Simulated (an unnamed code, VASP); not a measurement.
One calculation of RbBr, two programs

The input INCAR:

```
SYSTEM = RbBr
PREC = Accurate
ENCUT = 520
EDIFF = 1E-8
ISMEAR = -1
SIGMA = 0.03
LREAL = .FALSE.
LASPH = .TRUE.
NELM = 60
ALGO = Normal
ISIF = 2
LWAVE = .FALSE.
LCHARG = .FALSE.
GGA = PS
LEFG = .TRUE.
NBANDS = 15
```

The input KPOINTS:

```
regular mesh
0
G
  7 7 7
  0 0 0
```

The input POSCAR:

```
RbBr
1.0
    0.0000000000      3.4275000000      3.4617750000
    3.4275000000      0.0000000000      3.4617750000
    3.4275000000      3.4275000000      0.0000000000
Rb Br
1 1
Direct
    0.0000000000      0.0000000000      0.0000000000
    0.5000000000      0.5000000000      0.5000000000
```

Input for the unnamed code:

```yaml
crystal:
  lattice:
    - [0.0, 3.4275, 3.461775]
    - [3.4275, 0.0, 3.461775]
    - [3.4275, 3.4275, 0.0]
  atoms:
    - { symbol: Rb, position: [0.0, 0.0, 0.0] }
    - { symbol: Br, position: [0.5, 0.5, 0.5] }
kpoints:
  mp_grid: { grid: [7, 7, 7] }
scf:
  occupations: { method: fermi_dirac, width: 0.03 }
hamiltonian:
  xc: pbesol
  pseudopotentials: { kind: all_electron, datasets: crystal }
output:
  forces: true
  stress: true
  eigenvalues: true
  efg: { contact_densities: true }
```

Change from the starting cell: zz strain of +1 %, crystal datasets.

Alike in both runs: task electric field gradients; functional PBEsol; k mesh 7 × 7 × 7; occupations fermi-dirac, width 0.03 eV; no spin polarisation.

|  | VASP | unnamed code |
| --- | --- | --- |
| version | VASP 6.6.1 | unnamed code |
| potentials or method | VASP PAW PBE potentials, release 64 (Rb_sv, Br), cutoff 520 eV | all-electron PAW with datasets made for the crystal, scalar-relativistic |

|  | VASP | unnamed code | unnamed code less VASP |
| --- | --- | --- | --- |
| gap on the k mesh at the Fermi level (eV) | 4.18 | 4.19 | +0.003 |
| pressure (GPa) | -0.2 | -0.2 | -0.04 |
| traceless stress, the component that is largest in VASP (GPa) | -0.18 | -0.17 | +0.003 |
| size of Vzz on the site where it differs most (V/Å²) | 3.0 | 3.5 | +0.49 |

VASP's potentials were made for PBE, not for PBEsol. The unnamed code ran all-electron here, and VASP with PAW potentials.

How long it took:

- unnamed code: 3.8 s of wall time on 1 thread of an Arm Neoverse V2, started by `dft run input.yaml --threads 1 --pin off --max-ram 3072MiB --backend cpu --events-out ev --progress --plain --runs-dir out`.

Each time is that of a single run on a shared host, so it is rough. A run may also have computed things that aren't shown. The unnamed code was a development build. These times show the scale of the cost.
